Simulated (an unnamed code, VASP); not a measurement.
# One calculation of Pd2PtS6, two programs

```xyz
9
Lattice="6.1705 0.0000 0.0000 -3.0853 5.3438 0.0000 0.0000 0.0000 6.2731" Properties=species:S:1:pos:R:3 pbc="T T T"
Pd    3.0853    1.7813    0.0000
Pd    0.0000    3.5625    0.0000
Pt    0.0000    0.0000    0.0000
S     2.0575    3.5637    1.2358
S     2.0555    0.0000    1.2358
S    -1.0278    1.7801    1.2358
S    -2.0575    3.5637    5.0373
S     4.1150    0.0000    5.0373
S     1.0278    1.7801    5.0373
```

Alike in both runs: functional PBE; k mesh 6 × 6 × 6; occupations gaussian, width 0.02 eV; no spin polarisation.

The unnamed code relaxed the structure, and its values are those at the end. VASP's run is a single point on that final structure, the one shown.

|  | VASP | unnamed code |
| --- | --- | --- |
| version | VASP 6.6.1 | unnamed code |
| potentials or method | VASP PAW PBE potentials, release 64 (Pd, Pt, S), cutoff 520 eV | scalar-relativistic, plane waves, PAW |
| valence electrons in the cell | 66 | 90 |

VASP gave:

```
gap on the k mesh at the Fermi level (eV) : 1.00
least direct gap on the mesh (eV)         : 1.16
pressure (GPa)                            : -0.3
rms of the force components (eV/Å)        : 0.016
```

Question: What did the unnamed code give for the same quantities?

Answer: gap on the k mesh at the Fermi level (eV): 1.00; least direct gap on the mesh (eV): 1.17; pressure (GPa): 0.0; rms of the force components (eV/Å): 0.003.

VASP's potentials hold 66 valence electrons a cell and the unnamed code's 90, so a difference there can come from the potentials and not from the codes.

Spin-orbit coupling is off throughout.

Cost of the runs:

- unnamed code: 25 s of wall time on 1 thread of an Intel Xeon 6975P-C (Granite Rapids), started by `dft run input.yaml --threads 1 --pin off --max-ram 2560MiB --backend cpu --events-out ev --progress --plain --runs-dir out`.

Each time is that of a single run on a host shared with other jobs, which can slow it. The unnamed code's time covers its whole relaxation, of 2 steps. The unnamed code was a development build. These times show the scale of the cost.
